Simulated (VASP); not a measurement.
# Rh (I4/mmm) in VASP: notebook

Rh is run at these levels: PBEsol; tasks: single point.

All numbers are computed with VASP 6.6.1; they aren't measurements. Logs are shortened: lines on timing, memory, paths and dates and some standing lists are left out, and cuts for length are marked.

## Step 1: The cell of the first run

The structure is tetragonal, space group I4/mmm (No. 139). The conventional cell has a = 2.622 Å, b = 2.622 Å, c = 3.993 Å, α = 90.00°, β = 90.00°, γ = 90.00°. Within 3.5 Å of Rh (site symmetry 4/mmm) lie 12 Rh at 2.62 to 2.72 Å.

## Step 2: Single point, PBEsol (strain -0.025 along x and y, +0.050 along z)

File INCAR:

```
SYSTEM = Rh
PREC = Accurate ; ENCUT = 520
EDIFF = 1E-6 ; ISMEAR = 0
SIGMA = 0.15 ; LREAL = .FALSE.
LASPH = .TRUE. ; NELM = 60
ALGO = Fast ; ISIF = 2
LWAVE = .FALSE. ; LCHARG = .FALSE.
GGA = PS ; NBANDS = 14
```

File KPOINTS:

```
regular mesh
0
G
  22 22 22
  0 0 0
```

File POSCAR:

```
Rh
1.0
    0.0000000000      1.8540112500      1.9966275000
    1.8540112500      0.0000000000      1.9966275000
    1.8540112500      1.8540112500      0.0000000000
Rh
1
Direct
    0.0000000000      0.0000000000      0.0000000000
```

Potentials or basis: VASP PAW PBE potentials, release 64 (Rh_pv).

Run with:

```sh
cat potpaw_PBE.64/Rh_pv/POTCAR > POTCAR
mpirun -np 1 vasp_std > vasp.out
```

OUTCAR:

```text
SYSTEM = Rh
   PREC = Accurate
   ENCUT = 520
   EDIFF = 1E-6
   ISMEAR = 0
   LREAL = .FALSE.
   LASPH = .TRUE.
   NELM = 60
   ISIF = 2
   GGA = PS

 ion  position               nearest neighbor table
   1  0.000  0.000  0.000-

  LATTYP: Found a body centered tetragonal cell.
 ALAT       =     2.6219678545
 C/A-ratio  =     1.5229992210

  Lattice vectors:

 A1 = (  -1.8540112500,   0.0000000000,   1.9966275000)
 A2 = (   1.8540112500,   0.0000000000,   1.9966275000)
 A3 = (   0.0000000000,   1.8540112500,  -1.9966275000)

Analysis of symmetry for initial positions (statically):
=====================================================================
 Subroutine PRICEL returns:
 Original cell was already a primitive cell.

 Routine SETGRP: Setting up the symmetry group for a
 body centered tetragonal supercell.

 Subroutine GETGRP returns: Found 16 space group operations
 (whereof 16 operations were pure point group operations)
 out of a pool of 16 trial point group operations.

The static configuration has the point symmetry D_4h.

Analysis of symmetry for dynamics (positions and initial velocities):
=====================================================================
 Subroutine PRICEL returns:
 Original cell was already a primitive cell.

 Routine SETGRP: Setting up the symmetry group for a
 body centered tetragonal supercell.

 Subroutine GETGRP returns: Found 16 space group operations
 (whereof 16 operations were pure point group operations)
 out of a pool of 16 trial point group operations.

The dynamic configuration has the point symmetry D_4h.

 Subroutine INISYM returns: Found 16 space group operations
 (whereof 16 operations are pure point group operations),
 and found     1 'primitive' translations

----------------------------------------------------------------------------------------

                                     Primitive cell

  volume of cell :      13.7262

  direct lattice vectors                    reciprocal lattice vectors
     0.000000000  1.854011250  1.996627500    -0.269685526  0.269685526  0.250422275
     1.854011250  0.000000000  1.996627500     0.269685526 -0.269685526  0.250422275
     1.854011250  1.854011250  0.000000000     0.269685526  0.269685526 -0.250422275

  length of vectors
     2.724679631  2.724679631  2.621967855     0.456258569  0.456258569  0.456258569

  position of ions in fractional coordinates (direct lattice)
     0.000000000  0.000000000  0.000000000

  ion indices of the primitive-cell ions
   primitive index   ion index
                 1           1

[... 78 lines left out ...]
   ISYM   =      2    0-nonsym 1-usesym 2-fastsym
   POTIM  = 0.5000    time-step for ionic-motion
   TEBEG  =    0.0;   TEEND  =   0.0 temperature during run
   PSTRESS=    0.0 pullay stress
   NELECT =      15.0000    total number of electrons
   NUPDOWN=      -1.0000    fix difference up-down
   EMIN   =  10.00;   EMAX   =-10.00  energy-range for DOS
   EFERMI =   0.00;   METHOD = LEGACY
   ISMEAR =     0;   SIGMA  =   0.15  broadening in eV -4-tet -1-fermi 0-gaus
   EFERMI_NEDOS =   21; number of points for ismear=-14 and -15
   IALGO  =     68    algorithm
   IMIX   =      4    mixing-type and parameters
     AMIX     =   0.40;   BMIX     =  1.00
     AMIX_MAG =   1.60;   BMIX_MAG =  1.00
  volume/ion in A,a.u.               =      13.73        92.63
  Fermi-wavevector in a.u.,A,eV,Ry     =   1.686248  3.186546 38.687224  2.843431
  Thomas-Fermi vector in A             =   2.768946
   LORBIT       =      0    0 simple, 1 ext, 2 COOP (PROOUT), +10 PAW based schemes
   GGA     = PS    functional components
   LHFCALC =     F    Hartree Fock is set to
   AEXX    =    0.0000 exact exchange contribution
   IVDW    =     0    specifies the selected vdW correction
   LEPSILON=     F    determine dielectric tensor
   LRPA    =     F    only Hartree local field effects (RPA)
 non-spin polarized calculation
 RMM-DIIS sequential band-by-band and
 Gauss-broadening in eV      SIGMA  =   0.15
  energy-cutoff  :      520.00
  volume of cell :       13.73
 maximum number of plane-waves:       382
   NGX = 11   NGY = 11   NGZ =  9

 number of electron      15.0000006 magnetization

 Free energy of the ion-electron system (eV)
  ---------------------------------------------------
  ext. energy  EPLUGINS =         0.00000000
  ---------------------------------------------------
  free energy    TOTEN  =        -8.10221570 eV

  energy without entropy =       -8.08724911  energy(sigma->0) =       -8.09473241

 E-fermi :  11.7767     XC(G=0): -14.2268

 val. band max:       11.7735859465   @ k =   0.4545   0.3636   0.0909
 cond. band min:      11.7795737918   @ k =  -0.3636   0.3182   0.2273
 fundamental gap:      0.0059878453
 Fermi energy:        11.7767399311

 k-point     1 :       0.0000    0.0000    0.0000
  band No.  band energies     occupation
      1     -34.5707      2.00000
      2     -34.5285      2.00000
      3     -34.5285      2.00000
      4       3.7209      2.00000
      5       8.1462      2.00000
      6       8.9956      2.00000
      7       8.9956      2.00000
      8      10.2610      2.00000
      9      11.2811      2.00000
     10      27.8129      0.00000
     11      31.7531      0.00000
     12      32.1654      0.00000
     13      33.9453      0.00000
     14      33.9453      0.00000
[... 377 lines left out ...]
      1     -35.2820      2.00000
      2     -34.7071      2.00000
      3     -34.5914      2.00000
      4       5.6759      2.00000
      5       8.1983      2.00000
      6       9.0803      2.00000
      7      11.5701      1.94863
      8      12.1114      0.00161
      9      13.3733      0.00000
     10      20.5666      0.00000
     11      27.1789      0.00000
     12      32.1597      0.00000
     13      32.2953      0.00000
     14      33.8463      0.00000

 [... further k-points ...]
[... 5 lines left out ...]
  --------------------------------------------------------------------------------------
  -------------------------------------------------------------------------------------
  Total        0.2266245      0.2266245     -1.4057911      0.0000000      0.0000000      0.0000000
  in kB       26.4524386     26.4524386   -164.0890537      0.0000000      0.0000000      0.0000000
  external PRESSURE =     -37.0613922 kB  Pullay stress =       0.0000000 kB

 VOLUME and BASIS-vectors are now :
 -----------------------------------------------------------------------------
  energy-cutoff  :      520.00
  volume of cell :       13.73
      direct lattice vectors                 reciprocal lattice vectors
     0.000000000  1.854011250  1.996627500    -0.269685526  0.269685526  0.250422275
     1.854011250  0.000000000  1.996627500     0.269685526 -0.269685526  0.250422275
     1.854011250  1.854011250  0.000000000     0.269685526  0.269685526 -0.250422275

 POSITION                                       TOTAL-FORCE (eV/Angst)
 -----------------------------------------------------------------------------------
      0.00000      0.00000      0.00000         0.000000      0.000000     -0.000000
 -----------------------------------------------------------------------------------
    total drift:                                0.000000     -0.000000      0.000000

  FREE ENERGIE OF THE ION-ELECTRON SYSTEM (eV)
  ---------------------------------------------------
  free  energy   TOTEN  =        -8.1022157045 eV

  energy  without entropy=       -8.0872491127  energy(sigma->0) =       -8.09473241
```

OSZICAR:

```text
N       E                     dE             d eps       ncg     rms          rms(c)
DAV:   1     0.119087303470E+03    0.11909E+03   -0.87450E+03 23432   0.115E+03
DAV:   2    -0.717504256788E+01   -0.12626E+03   -0.12071E+03 25728   0.341E+02
DAV:   3    -0.872267856736E+01   -0.15476E+01   -0.15446E+01 28248   0.415E+01
DAV:   4    -0.872832861133E+01   -0.56500E-02   -0.56497E-02 26724   0.257E+00
DAV:   5    -0.872837739899E+01   -0.48788E-04   -0.48787E-04 27522   0.210E-01    0.111E+01
RMM:   6    -0.812657739233E+01    0.60180E+00   -0.97227E-01 25006   0.960E+00    0.355E+00
RMM:   7    -0.810682535311E+01    0.19752E-01   -0.36463E-02 25835   0.204E+00    0.159E+00
RMM:   8    -0.810259888746E+01    0.42265E-02   -0.74255E-03 27688   0.995E-01    0.258E-01
RMM:   9    -0.810220543001E+01    0.39346E-03   -0.84604E-04 28682   0.326E-01    0.107E-02
RMM:  10    -0.810221699220E+01   -0.11562E-04   -0.99887E-05 28650   0.125E-01    0.110E-02
RMM:  11    -0.810221584841E+01    0.11438E-05   -0.40025E-06 26012   0.248E-02    0.330E-03
RMM:  12    -0.810221570452E+01    0.14389E-06   -0.79499E-07 19590   0.111E-02
   1 F= -.81022157E+01 E0= -.80947324E+01  d E =-.149666E-01
```

stdout:

```text
POSCAR found type information on POSCAR Rh
 POSCAR found :  1 types and       1 ions
 scaLAPACK will be used
 -----------------------------------------------------------------------------
|                                                                             |
|                                                                             |
|     You enforced a specific xc type in the INCAR file but a different       |
|     I HOPE YOU KNOW WHAT YOU ARE DOING!                                     |
|                                                                             |
 -----------------------------------------------------------------------------

 LDA part: xc-table for (Slater+PW92), standard interpolation
 POSCAR, INCAR and KPOINTS ok, starting setup
 FFT: planning ... GRIDC
 FFT: planning ... GRID_SOFT
 FFT: planning ... GRID
 WAVECAR not read
 entering main loop
WARNING in EDDRMM: call to ZHEGV failed, returncode =   8  4     13
WARNING in EDDRMM: call to ZHEGV failed, returncode =   8  4     13
```

Wall time 2.6 min (1 thread of Intel Xeon Platinum 8375C at 2.90GHz (Ice Lake), shared host); peak memory 0.25 GiB.

Results:

```
Free energy            : -8.1022 eV
Pressure               : -3.7 GPa
Band gap on the k mesh : zero (an odd number of electrons rules out a gap without spin polarisation)
```

Caveat: the cell differs from its parent crystal (strain -0.025 along x and y, +0.050 along z); the stress differs along the axes, from -16 to 3 GPa; the PAW data sets were made with another functional, which shifts forces and pressure a little.

## Step 3: Single point, PBEsol (strain +0.000 along x and y, +0.025 along z)

File INCAR:

```
PREC = Accurate
ENCUT = 520
EDIFF = 1E-6
ISMEAR = 0
SIGMA = 0.15
LREAL = False
LASPH = True
NELM = 60
ALGO = Fast
ISIF = 2
LWAVE = False
LCHARG = False
GGA = PS
NBANDS = 14
```

File KPOINTS:

```
Automatic mesh
0
Gamma
  22 22 22
```

File POSCAR:

```
Rh
1.0
    0.0000000000      1.9015500000      1.9490887500
    1.9015500000      0.0000000000      1.9490887500
    1.9015500000      1.9015500000      0.0000000000
Rh
1
Direct
    0.0000000000      0.0000000000      0.0000000000
```

Potentials or basis: VASP PAW PBE potentials, release 64 (Rh_pv).

Run with:

```sh
cat potpaw_PBE.64/Rh_pv/POTCAR > POTCAR
mpirun -np 1 vasp_std > vasp.out
```

OUTCAR:

```text
PREC = Accurate
   ENCUT = 520
   EDIFF = 1E-6
   ISMEAR = 0
   LREAL = False
   LASPH = True
   NELM = 60
   ISIF = 2
   GGA = PS

 ion  position               nearest neighbor table
   1  0.000  0.000  0.000-

  LATTYP: Found a body centered tetragonal cell.
 ALAT       =     2.6891977995
 C/A-ratio  =     1.4495689014

  Lattice vectors:

 A1 = (  -1.9015500000,   0.0000000000,   1.9490887500)
 A2 = (   1.9015500000,   0.0000000000,   1.9490887500)
 A3 = (   0.0000000000,   1.9015500000,  -1.9490887500)

Analysis of symmetry for initial positions (statically):
=====================================================================
 Subroutine PRICEL returns:
 Original cell was already a primitive cell.

 Routine SETGRP: Setting up the symmetry group for a
 body centered tetragonal supercell.

 Subroutine GETGRP returns: Found 16 space group operations
 (whereof 16 operations were pure point group operations)
 out of a pool of 16 trial point group operations.

The static configuration has the point symmetry D_4h.

Analysis of symmetry for dynamics (positions and initial velocities):
=====================================================================
 Subroutine PRICEL returns:
 Original cell was already a primitive cell.

 Routine SETGRP: Setting up the symmetry group for a
 body centered tetragonal supercell.

 Subroutine GETGRP returns: Found 16 space group operations
 (whereof 16 operations were pure point group operations)
 out of a pool of 16 trial point group operations.

The dynamic configuration has the point symmetry D_4h.

 Subroutine INISYM returns: Found 16 space group operations
 (whereof 16 operations are pure point group operations),
 and found     1 'primitive' translations

----------------------------------------------------------------------------------------

                                     Primitive cell

[... 110 lines left out ...]
  Fermi-wavevector in a.u.,A,eV,Ry     =   1.671397  3.158482 38.008787  2.793567
  Thomas-Fermi vector in A             =   2.756726
   LORBIT       =      0    0 simple, 1 ext, 2 COOP (PROOUT), +10 PAW based schemes
   GGA     = PS    functional components
   LHFCALC =     F    Hartree Fock is set to
   AEXX    =    0.0000 exact exchange contribution
   IVDW    =     0    specifies the selected vdW correction
   LEPSILON=     F    determine dielectric tensor
   LRPA    =     F    only Hartree local field effects (RPA)
 non-spin polarized calculation
 RMM-DIIS sequential band-by-band and
 Gauss-broadening in eV      SIGMA  =   0.15
  energy-cutoff  :      520.00
  volume of cell :       14.10
 maximum number of plane-waves:       388
   NGX = 11   NGY = 11   NGZ =  9

 number of electron      15.0000001 magnetization

 Free energy of the ion-electron system (eV)
  ---------------------------------------------------
  ext. energy  EPLUGINS =         0.00000000
  ---------------------------------------------------
  free energy    TOTEN  =        -8.11962124 eV

  energy without entropy =       -8.10402838  energy(sigma->0) =       -8.11182481

 E-fermi :  11.2979     XC(G=0): -14.0583

 val. band max:       11.2972103107   @ k =  -0.4545   0.4545   0.0000
 cond. band min:      11.2979896674   @ k =   0.4545   0.0909   0.3182
 fundamental gap:      0.0007793567
 Fermi energy:        11.2979358099

 k-point     1 :       0.0000    0.0000    0.0000
  band No.  band energies     occupation
      1     -34.9985      2.00000
      2     -34.9851      2.00000
      3     -34.9851      2.00000
      4       3.4332      2.00000
      5       8.1513      2.00000
      6       8.4148      2.00000
      7       8.4148      2.00000
      8      10.1923      2.00000
      9      10.5100      2.00000
     10      27.2630      0.00000
     11      31.7407      0.00000
     12      32.0828      0.00000
     13      32.8068      0.00000
     14      32.8068      0.00000
[... 377 lines left out ...]
      1     -35.6556      2.00000
      2     -35.1100      2.00000
      3     -35.0669      2.00000
      4       5.4104      2.00000
      5       8.0941      2.00000
      6       8.4463      2.00000
      7      11.0638      1.97270
      8      11.7091      0.00011
      9      12.7719      0.00000
     10      19.8043      0.00000
     11      26.8498      0.00000
     12      31.7203      0.00000
     13      31.7864      0.00000
     14      32.6339      0.00000

 [... further k-points ...]
[... 5 lines left out ...]
  --------------------------------------------------------------------------------------
  -------------------------------------------------------------------------------------
  Total       -0.8272629     -0.8272629     -1.3336146      0.0000000     -0.0000000      0.0000000
  in kB      -94.0322953    -94.0322953   -151.5876438      0.0000000     -0.0000000      0.0000000
  external PRESSURE =    -113.2174115 kB  Pullay stress =       0.0000000 kB

 VOLUME and BASIS-vectors are now :
 -----------------------------------------------------------------------------
  energy-cutoff  :      520.00
  volume of cell :       14.10
      direct lattice vectors                 reciprocal lattice vectors
     0.000000000  1.901550000  1.949088750    -0.262943388  0.262943388  0.256530135
     1.901550000  0.000000000  1.949088750     0.262943388 -0.262943388  0.256530135
     1.901550000  1.901550000  0.000000000     0.262943388  0.262943388 -0.256530135

 POSITION                                       TOTAL-FORCE (eV/Angst)
 -----------------------------------------------------------------------------------
      0.00000      0.00000      0.00000         0.000000      0.000000      0.000000
 -----------------------------------------------------------------------------------
    total drift:                                0.000000     -0.000000      0.000000

  FREE ENERGIE OF THE ION-ELECTRON SYSTEM (eV)
  ---------------------------------------------------
  free  energy   TOTEN  =        -8.1196212396 eV

  energy  without entropy=       -8.1040283765  energy(sigma->0) =       -8.11182481
```

stdout:

```text
POSCAR found type information on POSCAR Rh
 POSCAR found :  1 types and       1 ions
 scaLAPACK will be used
 -----------------------------------------------------------------------------
|                                                                             |
|                                                                             |
|     You enforced a specific xc type in the INCAR file but a different       |
|     I HOPE YOU KNOW WHAT YOU ARE DOING!                                     |
|                                                                             |
 -----------------------------------------------------------------------------

 LDA part: xc-table for (Slater+PW92), standard interpolation
 POSCAR, INCAR and KPOINTS ok, starting setup
 FFT: planning ... GRIDC
 FFT: planning ... GRID_SOFT
 FFT: planning ... GRID
 WAVECAR not read
 entering main loop
```

Wall time 2.5 min (1 thread of Intel Xeon Platinum 8375C at 2.90GHz (Ice Lake), shared host); peak memory 0.25 GiB.

What came out:

```
Free energy            : -8.1196 eV
Pressure               : -11.3 GPa
Band gap on the k mesh : zero (an odd number of electrons rules out a gap without spin polarisation)
```

Levels at points of the mesh, in eV from the Fermi level:
```csv
k point,band 4,band 5,band 6,band 7,band 8,band 9,band 10,band 11
"(0.00, 0.00, 0.00)",-7.86,-3.15,-2.88,-2.88,-1.11,-0.79,15.97,20.44
"(0.50, 0.00, 0.00)",-5.95,-3.17,-2.90,0.49,0.62,0.69,8.34,15.43
"(0.50, 0.50, 0.00)",-6.10,-5.74,0.55,0.94,0.94,2.82,11.46,13.39
"(0.50, 0.00, 0.50)",-6.11,-5.75,0.52,0.84,1.07,3.33,12.14,12.82
```

Caveat: the cell differs from its parent crystal (strain +0.000 along x and y, +0.025 along z); the stress differs along the axes, from -15 to -9 GPa; the PAW data sets were made with another functional, which shifts forces and pressure a little.

(Continued in part 2 of 2.)
